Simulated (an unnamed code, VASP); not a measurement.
Two plane-wave programs on SrTaO2

```
Sr Ta O
1.0
     3.96589    0.00000    0.00000
     0.00000    3.96589    0.00000
     0.00000    0.00000   15.86870
Sr Ta O
4 4 8
Direct
  0.50000 0.00000 0.58270
  0.50000 0.00000 0.83045
  0.00000 0.50000 0.41730
  0.00000 0.50000 0.16955
  0.00000 0.50000 0.70406
  0.00000 0.50000 0.96838
  0.50000 0.00000 0.29594
  0.50000 0.00000 0.03162
  0.50000 0.50000 0.69964
  0.00000 0.00000 0.69964
  0.00000 0.50000 0.83009
  0.00000 0.50000 0.57192
  0.50000 0.50000 0.30036
  0.00000 0.00000 0.30036
  0.50000 0.00000 0.16991
  0.50000 0.00000 0.42808
```

Alike in both runs: functional PBE; k mesh 8 × 8 × 2; occupations gaussian, width 0.1 eV; no spin polarisation.

The unnamed code relaxed the structure, and its values are those at the end. VASP's run is a single point on that final structure, the one shown.

|  | VASP | unnamed code |
| --- | --- | --- |
| version | VASP 6.6.1 | unnamed code |
| potentials or method | VASP PAW PBE potentials, release 64 (Sr_sv, Ta_pv, O) | scalar-relativistic, plane waves, PAW |
| plane-wave cutoff (eV) | 520 | 420 |
| valence electrons in the cell | 132 | 140 |

The unnamed code gave:

- gap on the k mesh at the Fermi level (eV): none
- pressure (GPa): 0.0
- rms of the force components (eV/Å): 0.000

What did VASP give for the same quantities?

gap on the k mesh at the Fermi level (eV): none; pressure (GPa): 0.5; rms of the force components (eV/Å): 0.017.

A gap of «none» marks a metal or a gap that the smearing closes. VASP's potentials hold 132 valence electrons a cell and the unnamed code's 140, so a difference there can come from the potentials and not from the codes.

Spin-orbit coupling is off throughout.

Cost of the runs:

|  | unnamed code | VASP |
| --- | --- | --- |
| wall time | 44 s | not given |
| run on | 3 threads | 1 core |
| processor | AMD EPYC 9R45 (Zen 5) | Intel Xeon Platinum 8259CL (Skylake/Cascade Lake) |
| launch command | `dft run input.yaml --threads 3 --pin off --max-ram 7680MiB --backend cpu --events-out ev --progress --plain --runs-dir out` | `mpirun -np 1 vasp_std > vasp.out` |

Each time is that of a single run on a shared host, so it is rough. The unnamed code's time covers its whole relaxation, of 7 steps. The unnamed code was a development build. These times show the scale of the cost.
